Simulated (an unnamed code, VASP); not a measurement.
# Ta2Ru in VASP and in the unnamed code

File INCAR:

```
  ALGO = Fast
  EDIFF = 1E-6
  EDIFFG = -0.04
  ENCUT = 600
  GGA = PE
  IBRION = 2
  ISIF = 3
  ISMEAR = 0
  LASPH = T
  LCHARG = F
  LREAL = F
  LWAVE = F
  NELM = 100
  NSW = 90
  PREC = Accurate
  SIGMA = 0.1
```

KPOINTS

```
k-points
0
Gamma
  6 6 6
```

POSCAR

```
Ta2Ru
1.0
    4.0576983100      0.0000000000      0.0000000000
   -2.0288491500      3.5140698100      0.0000000000
    0.0000000000      0.0000000000      2.9065665400
Ta Ru
2 1
Direct
    0.3333333300      0.6666666700      0.5000000000
    0.6666666700      0.3333333300      0.5000000000
    0.0000000000      0.0000000000      0.0000000000
```

Input for the unnamed code:

```yaml
crystal:
  lattice:
    - [4.05769831, 0.0, 0.0]
    - [-2.02884915, 3.51406981, 0.0]
    - [0.0, 0.0, 2.90656654]
  atoms:
    - { symbol: Ta, position: [0.33333333, 0.66666667, 0.5] }
    - { symbol: Ta, position: [0.66666667, 0.33333333, 0.5] }
    - { symbol: Ru, position: [0.0, 0.0, 0.0] }
basis:
  ecutwfc: 420
kpoints:
  mp_grid: { grid: [6, 6, 6] }
hamiltonian:
  xc: pbe
scf:
  occupations: { method: gaussian, width: 0.1 }
  lower_state_search: "off"
output:
  forces: true
  stress: true
  eigenvalues: true
relax:
  adjacent_minimum: "off"
  f_tol: 0.04
  max_steps: 70
  cell: { stress_tol: 0.4 }
```

Change from the starting cell: species swapped into the CeHg2 type (P6/mmm, No. 191).

Alike in both runs: task relaxation of cell and atoms; functional PBE; k mesh 6 × 6 × 6; occupations gaussian, width 0.1 eV; no spin polarisation.

|  | VASP | unnamed code |
| --- | --- | --- |
| version | VASP 6.6.1 | unnamed code |
| potentials or method | VASP PAW PBE potentials, release 64 (Ta_pv, Ru_pv), cutoff 600 eV | scalar-relativistic, plane waves, PAW |
| valence electrons in the cell | 36 | 42 |

VASP gave:

```
gap on the k mesh at the Fermi level, each at its own relaxed structure (eV) : none
relaxed volume (Å³/atom)                                                     : 16.84
relaxed cell length with the largest relative difference (Å)                 : 4.587
```

Which values does the unnamed code return?

gap on the k mesh at the Fermi level, each at its own relaxed structure (eV): none; relaxed volume (Å³/atom): 16.82; relaxed cell length with the largest relative difference (Å): 4.584.

A gap of «none» marks a metal or a gap that the smearing closes. VASP's potentials hold 36 valence electrons a cell and the unnamed code's 42, so a difference there can come from the potentials and not from the codes.

The k mesh is coarse, so the values compare programs but aren't converged. Neither program's run includes spin-orbit coupling. Noted on VASP's run: the volume moved by over 15 %.

Run times:

|  | VASP | unnamed code |
| --- | --- | --- |
| wall time | not given | 33 s |
| run on | 1 core | 1 thread |
| processor | Intel Xeon 6975P-C | Intel Xeon at 2.5 GHz (Skylake/Cascade Lake) |
| launch command | `mpirun -np 1 vasp_std > vasp.out` | `dft run input.yaml --threads 1 --pin off --max-ram 2560MiB --backend cpu --events-out ev --progress --plain --runs-dir out` |

Each run was timed once on a host shared with other jobs, which can slow it. The unnamed code's time covers its whole relaxation, of 9 steps. The unnamed code was a development build.
